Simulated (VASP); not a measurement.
# WC (P1) in VASP: molecular dynamics with PBE+D3(BJ)

Aim: the molecular dynamics of WC with PBE+D3(BJ).

Everything below comes from runs of VASP 6.6.1. Logs are shortened: lines on timing, memory, paths and dates and some standing lists are left out, and cuts for length are marked.

## Step 1: The cell of the first run

The typed cell holds 16 atoms: a = 6.054 Å, b = 5.243 Å, c = 5.924 Å, α = 90.00°, β = 90.00°, γ = 90.00°.

## Step 2: Molecular dynamics, PBE+D3(BJ)

INCAR reads:

```
SYSTEM = WC
ALGO = Normal
EDIFF = 1E-5
ENCUT = 520
GGA = PE
IBRION = 0
ISIF = 2
ISMEAR = -1
ISYM = 0
IVDW = 12
LASPH = .True.
LCHARG = .False.
LREAL = Auto
LWAVE = .False.
MDALGO = 2
NBANDS = 86
NELM = 60
NELMIN = 4
NSW = 40
POTIM = 1.0
PREC = Accurate
RANDOM_SEED = 519405 0 0
SIGMA = 0.17
SMASS = 0
TEBEG = 1200.0
TEEND = 1200.0
```

KPOINTS reads:

```
k-points
0
Gamma
  2 2 2
  0 0 0
```

POSCAR reads:

```
WC
1.0
   -3.0267750000     -5.2425280000      0.0000000000
    4.5401630000     -2.6212640000      0.0000000000
    0.0000000000      0.0000000000      5.9236370000
W C
8 8
Direct
    0.7439988900      0.4731576000     -0.0000316100
    0.7656896100      0.5221706500      0.4976114900
    0.4826713800     -0.0102248900     -0.0197203500
    0.4993122400     -0.0156179400      0.4891409100
    0.2521675500      0.5189783400      0.0047053300
    0.2372634400      0.4894013600      0.5032329000
    0.0068058500      0.0279659800      0.0142207000
    0.0111882900     -0.0130314800      0.5026097700
    0.4835699300      0.7039111500      0.2660153400
    0.5203895200      0.6547301500      0.7456405800
    0.2159896000      0.2064197000      0.2713820100
    0.3004577100      0.2039617500      0.7934982000
    0.0038365100      0.6610830400      0.2864978500
   -0.0176176300      0.6624265400      0.7684182200
    0.7300984100      0.1837200700      0.2485652800
    0.7770932700      0.1672898500      0.7459637200
```

Potentials or basis: VASP PAW PBE potentials, release 64 (W_sv, C).

Run with:

```
$ cat potpaw_PBE.64/W_sv/POTCAR potpaw_PBE.64/C/POTCAR > POTCAR
$ mpirun -np 1 vasp_std > vasp.out
```

OUTCAR:

```text
SYSTEM = WC
   EDIFF = 1E-5
   ENCUT = 520
   GGA = PE
   IBRION = 0
   ISIF = 2
   ISMEAR = -1
   ISYM = 0
   IVDW = 12
   LASPH = .True.
   LREAL = Auto
   NELM = 60
   NELMIN = 4
   NSW = 40
   POTIM = 1.0
   PREC = Accurate
   TEBEG = 1200.0
 IVDW          = 12

 ion  position               nearest neighbor table
   1  0.744  0.473  1.000-  15 2.12  16 2.21  14 2.22  10 2.24  13 2.52   9 2.54   7 2.83   2 2.96
                             5 2.99   3 2.99   2 2.99   5 3.09   3 3.14   7 3.32
   2  0.766  0.522  0.498-  13 2.04  14 2.20  10 2.20  15 2.32  16 2.37   9 2.39   8 2.85   6 2.86
                             4 2.91   1 2.96   1 2.99   8 3.18   6 3.20   4 3.25
   3  0.483  0.990  0.980-  12 1.92  10 2.25   9 2.26  15 2.41  16 2.44  11 2.62   5 2.84   7 2.89
                             4 2.91   1 2.99   4 3.02   5 3.11   1 3.14   7 3.19
   4  0.499  0.984  0.489-   9 1.98  15 2.25  10 2.30  11 2.44  12 2.45  16 2.46   2 2.91   3 2.91
                             8 2.96   3 3.02   6 3.04   6 3.09   8 3.10   2 3.25
   5  0.252  0.519  0.005-  12 2.09  14 2.28  11 2.29   9 2.30  10 2.34  13 2.37   3 2.84   6 2.96
                             7 2.97   6 2.98   1 2.99   7 3.05   1 3.09   3 3.11
   6  0.237  0.489  0.503-  11 2.03  13 2.11  12 2.31   9 2.34  14 2.38  10 2.40   2 2.86   8 2.95
                             5 2.96   8 2.97   5 2.98   4 3.04   4 3.09   2 3.20
   7  0.007  0.028  0.014-  11 2.19  16 2.23  15 2.32  12 2.39  14 2.41  13 2.51   1 2.83   3 2.89
                             8 2.90   5 2.97   8 3.04   5 3.05   3 3.19   1 3.32
   8  0.011  0.987  0.503-  13 2.14  11 2.18  16 2.23  14 2.32  15 2.49  12 2.71   2 2.85   7 2.90
                             6 2.95   4 2.96   6 2.97   7 3.04   4 3.10   2 3.18
   9  0.484  0.704  0.266-   4 1.98   3 2.26   5 2.30   6 2.34   2 2.39   1 2.54
  10  0.520  0.655  0.746-   2 2.20   1 2.24   3 2.25   4 2.30   5 2.34   6 2.40
  11  0.216  0.206  0.271-   6 2.03   8 2.18   7 2.19   5 2.29   4 2.44   3 2.62
  12  0.300  0.204  0.793-   3 1.92   5 2.09   6 2.31   7 2.39   4 2.45   8 2.71
  13  0.004  0.661  0.286-   2 2.04   6 2.11   8 2.14   5 2.37   7 2.51   1 2.52
  14  0.982  0.662  0.768-   2 2.20   1 2.22   5 2.28   8 2.32   6 2.38   7 2.41
  15  0.730  0.184  0.249-   1 2.12   4 2.25   2 2.32   7 2.32   3 2.41   8 2.49
  16  0.777  0.167  0.746-   1 2.21   8 2.23   7 2.23   2 2.37   3 2.44   4 2.46

IMPORTANT INFORMATION: All symmetrisations will be switched off!
NOSYMM: (Re-)initialisation of all symmetry stuff for point group C_1.

----------------------------------------------------------------------------------------

                                     Primitive cell

  volume of cell :     187.9920

  direct lattice vectors                    reciprocal lattice vectors
    -3.026775000 -5.242528000  0.000000000    -0.082596156 -0.143060756  0.000000000
     4.540163000 -2.621264000  0.000000000     0.165192312 -0.095373827  0.000000000
     0.000000000  0.000000000  5.923637000     0.000000000  0.000000000  0.168815206

  length of vectors
     6.053549928  5.242528495  5.923637000     0.165192327  0.190747652  0.168815206

  position of ions in fractional coordinates (direct lattice)
     0.743998890  0.473157600  0.999968390
     0.765689610  0.522170650  0.497611490
     0.482671380  0.989775110  0.980279650
     0.499312240  0.984382060  0.489140910
     0.252167550  0.518978340  0.004705330
     0.237263440  0.489401360  0.503232900
[... 8 lines left out ...]
     0.730098410  0.183720070  0.248565280
     0.777093270  0.167289850  0.745963720

  ion indices of the primitive-cell ions
   primitive index   ion index
                 1           1
                 2           2
                 3           3
                 4           4
                 5           5
                 6           6
[... 8 lines left out ...]
                15          15
                16          16

----------------------------------------------------------------------------------------

 KPOINTS: k-points

Automatic generation of k-mesh.
 Grid dimensions read from file:
 generate k-points for:    2    2    2

 Generating k-lattice:

  Cartesian coordinates                     Fractional coordinates (reciprocal lattice)
    -0.041298078 -0.071530378  0.000000000     0.500000000  0.000000000  0.000000000
     0.082596156 -0.047686914  0.000000000     0.000000000  0.500000000  0.000000000
     0.000000000  0.000000000  0.084407603     0.000000000  0.000000000  0.500000000

  Length of vectors
     0.082596164  0.095373826  0.084407603

  Shift w.r.t. Gamma in fractional coordinates (k-lattice)
     0.000000000  0.000000000  0.000000000

 Subroutine IBZKPT returns following result:
 ===========================================

 Found      8 irreducible k-points:

 Following reciprocal coordinates:
            Coordinates               Weight
  0.000000  0.000000  0.000000      1.000000
  0.500000  0.000000  0.000000      1.000000
  0.000000  0.500000  0.000000      1.000000
  0.500000  0.500000  0.000000      1.000000
  0.000000  0.000000  0.500000      1.000000
  0.500000  0.000000  0.500000      1.000000
  0.000000  0.500000  0.500000      1.000000
  0.500000  0.500000  0.500000      1.000000
   k-points           NKPTS =      8   k-points in BZ     NKDIM =      8   number of bands    NBANDS=     86
   number of dos      NEDOS =    301   number of ions     NIONS =     16
   total plane-waves  NPLWV =  92160
   dimension x,y,z NGX =    48 NGY =   40 NGZ =   48
   dimension x,y,z NGXF=    96 NGYF=   80 NGZF=   96
   ions per type =               8   8
   NGX,Y,Z   is equivalent  to a cutoff of  13.18, 12.68, 13.47 a.u.
   NGXF,Y,Z  is equivalent  to a cutoff of  26.36, 25.37, 26.94 a.u.
 SYSTEM =  WC
   PREC   = accura    normal or accurate (medium, high low for compatibility)
   ISTART =      0    job   : 0-new  1-cont  2-samecut
   ICHARG =      2    charge: 1-file 2-atom 10-const
   ISPIN  =      1    spin polarized calculation?
   LNONCOLLINEAR =      F non collinear calculations
   LSORBIT =      F    spin-orbit coupling
   LASPH  =      T    aspherical Exc in radial PAW
   ENCUT  =  520.0 eV  38.22 Ry    6.18 a.u.  11.26  9.75 11.01*2*pi/ulx,y,z
   NELM   =     60;   NELMIN=  4; NELMDL= -5     # of ELM steps
   EDIFF  = 0.1E-04   stopping-criterion for ELM
   LREAL  =      T    real-space projection
   EDIFFG = 0.1E-03   stopping-criterion for IOM
   NSW    =     40    number of steps for IOM
   IBRION =      0    ionic relax: 0-MD 1-quasi-New 2-CG
   NFREE  =      0    steps in history (QN), initial steepest desc. (CG)
   ISIF   =      2    stress and relaxation
   ISYM   =      0    0-nonsym 1-usesym 2-fastsym
   POTIM  = 1.0000    time-step for ionic-motion
   TEBEG  = 1200.0;   TEEND  =1200.0 temperature during run
   PSTRESS=    0.0 pullay stress
   NELECT =     144.0000    total number of electrons
   NUPDOWN=      -1.0000    fix difference up-down
   EMIN   =  10.00;   EMAX   =-10.00  energy-range for DOS
   EFERMI =   0.00;   METHOD = LEGACY
   ISMEAR =    -1;   SIGMA  =   0.17  broadening in eV -4-tet -1-fermi 0-gaus
   EFERMI_NEDOS =   21; number of points for ismear=-14 and -15
   IALGO  =     38    algorithm
   IMIX   =      4    mixing-type and parameters
     AMIX     =   0.40;   BMIX     =  1.00
     AMIX_MAG =   1.60;   BMIX_MAG =  1.00
  volume/ion in A,a.u.               =      11.75        79.29
  Fermi-wavevector in a.u.,A,eV,Ry     =   1.497899  2.830619 30.527412  2.243702
  Thomas-Fermi vector in A             =   2.609728
   LORBIT       =      0    0 simple, 1 ext, 2 COOP (PROOUT), +10 PAW based schemes
   GGA     = PE    functional components
   LHFCALC =     F    Hartree Fock is set to
   AEXX    =    0.0000 exact exchange contribution
   IVDW    =    12    specifies the selected vdW correction
   LEPSILON=     F    determine dielectric tensor
   LRPA    =     F    only Hartree local field effects (RPA)
 molecular dynamics for ions
 non-spin polarized calculation
  energy-cutoff  :      520.00
  volume of cell :      187.99
 maximum number of plane-waves:      5088
 NGX is ok and might be reduce to    48

--------------------------------------- Ionic step        1  -------------------------------------------

 number of electron     144.0000005 magnetization

 Free energy of the ion-electron system (eV)
  ---------------------------------------------------
  ext. energy  EPLUGINS =         0.00000000
  ---------------------------------------------------
  free energy    TOTEN  =      -173.05820172 eV

  energy without entropy =     -172.65787943  energy(sigma->0) =     -172.85804057

------------------------ aborting loop because EDIFF is reached ----------------------------------------

 Edisp (eV)   -6.50406

 E8    (eV) :    -2.9801

  FORCE on cell =-STRESS in cart. coord.  units (eV):
  Direction    XX          YY          ZZ          XY          YZ          ZX
  --------------------------------------------------------------------------------------
  -------------------------------------------------------------------------------------
  Total     -25.81816   -30.92375   -36.60532    -1.64581    -1.82424     0.97567
  in kB    -220.03737  -263.55018  -311.97183   -14.02655   -15.54723     8.31527
  external pressure =     -265.19 kB  Pullay stress =        0.00 kB
[... 165 lines left out ...]
  ENERGY OF THE ELECTRON-ION-THERMOSTAT SYSTEM (eV)
  ---------------------------------------------------
% ion-electron   TOTEN  =      -179.477179  see above
  kinetic energy EKIN   =         2.243198
  kin. lattice  EKIN_LAT=         0.000000  (temperature 1156.94 K)
  nose potential ES     =        -0.001974
  nose kinetic   EPS    =         0.000054
  ---------------------------------------------------
  total energy   ETOTAL =      -177.235901 eV

[... ionic steps 4 to 37 ...]

--------------------------------------- Ionic step       38  -------------------------------------------

 number of electron     143.9999997 magnetization

------------------------ aborting loop because EDIFF is reached ----------------------------------------

 Edisp (eV)   -6.50388

 E8    (eV) :    -2.9800
[... 109 lines left out ...]
  ENERGY OF THE ELECTRON-ION-THERMOSTAT SYSTEM (eV)
  ---------------------------------------------------
% ion-electron   TOTEN  =      -180.730775  see above
  kinetic energy EKIN   =         1.846729
  kin. lattice  EKIN_LAT=         0.000000  (temperature  952.46 K)
  nose potential ES     =         1.564616
  nose kinetic   EPS    =         0.082602
  ---------------------------------------------------
  total energy   ETOTAL =      -177.236828 eV

--------------------------------------- Ionic step       40  -------------------------------------------

 number of electron     143.9999998 magnetization

 Free energy of the ion-electron system (eV)
  ---------------------------------------------------
  ext. energy  EPLUGINS =         0.00000000
  ---------------------------------------------------
  free energy    TOTEN  =      -174.26550199 eV

  energy without entropy =     -173.83973811  energy(sigma->0) =     -174.05262005

 E-fermi :   9.7549     XC(G=0): -13.0976

 val. band max:        9.7174145284   @ k =   0.5000   0.0000   0.5000
 cond. band min:       9.7732725265   @ k =   0.5000   0.0000   0.0000
 fundamental gap:      0.0558579981
 Fermi energy:         9.7548812483

 k-point     1 :       0.0000    0.0000    0.0000
  band No.  band energies     occupation
      1     -64.8811      2.00000
      2     -64.8229      2.00000
      3     -64.7950      2.00000
      4     -64.7760      2.00000
      5     -64.7488      2.00000
      6     -64.7301      2.00000
[... 685 lines left out ...]
     83      12.7553      0.00000
     84      12.8383      0.00000
 [bands above 84 left out]

------------------------ aborting loop because EDIFF is reached ----------------------------------------

 Edisp (eV)   -6.50374

 E8    (eV) :    -2.9799

  FORCE on cell =-STRESS in cart. coord.  units (eV):
  Direction    XX          YY          ZZ          XY          YZ          ZX
  --------------------------------------------------------------------------------------
  -------------------------------------------------------------------------------------
  Total     -33.04625   -33.16776   -42.00039    -1.53821    -1.20266     1.58408
  in kB    -281.63940  -282.67500  -357.95180   -13.10956   -10.24973    13.50046
  external pressure =     -307.42 kB  Pullay stress =        0.00 kB
[... 37 lines left out ...]
  ENERGY OF THE ELECTRON-ION-THERMOSTAT SYSTEM (eV)
  ---------------------------------------------------
% ion-electron   TOTEN  =      -180.769245  see above
  kinetic energy EKIN   =         1.969346
  kin. lattice  EKIN_LAT=         0.000000  (temperature 1015.70 K)
  nose potential ES     =         1.462057
  nose kinetic   EPS    =         0.101084
  ---------------------------------------------------
  total energy   ETOTAL =      -177.236759 eV
```

Run time: 54 min. Hardware: 1 thread of Oxide Virtual Turin-like, shared host; peak memory 0.44 GiB.

Results:

| Quantity | Value |
| --- | --- |
| Dispersion energy per atom | -0.406 eV |

The path:
```tsv
step	potential energy change (eV)	largest force (eV/Å)	pressure (GPa)	volume (Å³)	temperature (K)
1	0.0000	4.7994	-26.52	187.99	1192
2	0.0571	4.6403	-26.36	187.99	1171
3	0.0851	4.4474	-26.32	187.99	1157
4	0.0864	4.2786	-26.36	187.99	1158
5	0.0641	4.1154	-26.48	187.99	1172
6	0.0221	3.9631	-26.64	187.99	1197
7	-0.0359	3.8255	-26.88	187.99	1230
8	-0.1058	3.7067	-27.13	187.99	1269
9	-0.1837	3.6031	-27.43	187.99	1310
10	-0.2663	3.5151	-27.72	187.99	1350
11	-0.3517	3.4368	-28.05	187.99	1387
12	-0.4376	3.5889	-28.34	187.99	1419
13	-0.5234	3.7296	-28.65	187.99	1445
14	-0.6085	3.8465	-28.93	187.99	1462
15	-0.6919	3.9363	-29.21	187.99	1470
16	-0.7728	3.9951	-29.47	187.99	1469
17	-0.8497	4.0239	-29.71	187.99	1457
18	-0.9213	4.0252	-29.92	187.99	1436
19	-0.9856	4.0042	-30.10	187.99	1405
20	-1.0410	3.9654	-30.24	187.99	1365
21	-1.0856	3.9169	-30.36	187.99	1317
22	-1.1186	3.9819	-30.45	187.99	1263
23	-1.1402	4.1138	-30.50	187.99	1204
24	-1.1503	4.2324	-30.52	187.99	1143
25	-1.1502	4.3340	-30.49	187.99	1081
26	-1.1416	4.4214	-30.46	187.99	1021
27	-1.1265	4.4914	-30.42	187.99	964
28	-1.1074	4.5475	-30.36	187.99	912
29	-1.0871	4.5861	-30.30	187.99	867
30	-1.0682	4.6134	-30.25	187.99	831
31	-1.0526	4.6251	-30.20	187.99	803
32	-1.0424	4.6273	-30.17	187.99	785
33	-1.0390	4.6164	-30.18	187.99	777
34	-1.0430	4.5988	-30.20	187.99	779
35	-1.0547	4.5700	-30.24	187.99	793
36	-1.0741	4.5359	-30.30	187.99	817
37	-1.1004	4.4922	-30.39	187.99	853
38	-1.1324	4.4453	-30.50	187.99	898
39	-1.1685	4.3912	-30.61	187.99	952
40	-1.2070	4.3350	-30.74	187.99	1016
```

Caveat: the k points lie up to 0.60 Å⁻¹ apart; spin-orbit coupling is left out, which moves the levels of the heavy elements.
